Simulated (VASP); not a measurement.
**Hf4Si4HO16 (a cell with a defect): single point with PBE**

Hf4Si4HO16 (a cell with a defect):

```xyz
25
Lattice="6.6465 0.0000 0.0000 0.0000 6.6465 0.0000 0.0000 0.0000 6.0147" Properties=species:S:1:pos:R:3 pbc="T T T"
Hf   -0.0187   -0.1558    0.0146
Hf    3.2976    3.2241    3.0412
Hf   -0.2875    3.1817    1.4687
Hf    3.2817   -0.0355    4.5398
Si    0.0648    3.2685    4.5247
Si    3.3099   -0.0643    1.5292
Si   -0.0120   -0.1020    3.0154
Si    3.3998    3.4089   -0.0420
O     0.0263    5.2942    1.9690
O     3.4262    2.0757    5.0132
O     1.2219    3.0721    3.4112
O     4.5621    0.0610    0.4870
O     2.0679   -0.0118    0.4739
O     5.3906    3.4082    3.5762
O     0.0067    1.1272    1.9590
O     3.0324    4.5687    4.8611
O     2.2980    3.2125    1.1395
O     5.3803   -0.1274    4.0685
O     0.3931    4.5431    5.4756
O     3.2011    1.0832    2.6841
O    -0.0247    2.0196    5.5980
O     3.3843    5.2819    2.4843
O     1.2232   -0.0152    4.0667
O     4.8328    3.9999    0.4215
H     4.6104    2.3866    1.7211
```

```json
{"Program": "VASP 6.6.1", "Task": "single point", "Functional": "PBE", "Potentials or basis": "VASP PAW PBE potentials, release 64 (Hf_pv, Si, O, H)", "Cutoff": "520 eV", "k mesh": "1 × 1 × 1", "Occupations": "fermi-dirac, width 0.01 eV", "Spin": "no spin polarisation"}
```

```json
{"Largest force": "0.225 eV/Å"}
```

Forces in eV/Å, atoms in the order of the input:
```
Hf   0.042 -0.025  0.002
Hf  -0.069  0.012  0.007
Hf  -0.052  0.028 -0.047
Hf  -0.046  0.007 -0.021
Si   0.001 -0.008  0.030
Si  -0.010  0.002  0.004
Si   0.006 -0.015  0.018
Si  -0.016 -0.004 -0.020
O   -0.022 -0.103 -0.125
O   -0.008 -0.116 -0.113
O    0.155  0.013 -0.106
O    0.127 -0.020 -0.110
O   -0.120 -0.010 -0.123
O   -0.133 -0.022 -0.128
O   -0.027  0.135 -0.121
O    0.021  0.123 -0.113
O   -0.005 -0.015  0.159
O   -0.126  0.009  0.113
O   -0.036  0.177  0.087
O    0.005  0.107  0.152
O   -0.015 -0.085  0.117
O   -0.006 -0.156  0.101
O    0.144  0.005  0.124
O    0.184 -0.063  0.112
H    0.007  0.025  0.002
```

Levels at points of the mesh, in eV from the Fermi level:
```csv
k point,band 75,band 76,band 77,band 78,band 79,band 80
"(0.00, 0.00, 0.00)",-1.49,-1.37,-0.36,3.92,3.98,4.12
```

Run time: 57 s on 1 thread of Intel Xeon 8481C, on a shared host, peak memory 0.33 GiB.

Caveat: the k points lie up to 1.04 Å⁻¹ apart, too coarse for converged energies, forces and pressures; the cell carries a net charge on a neutralising background, which shifts energy and pressure; the cell is charged against a uniform background, so pressure and absolute levels hang on convention; spin-orbit coupling is left out, which moves the levels of the heavy elements.
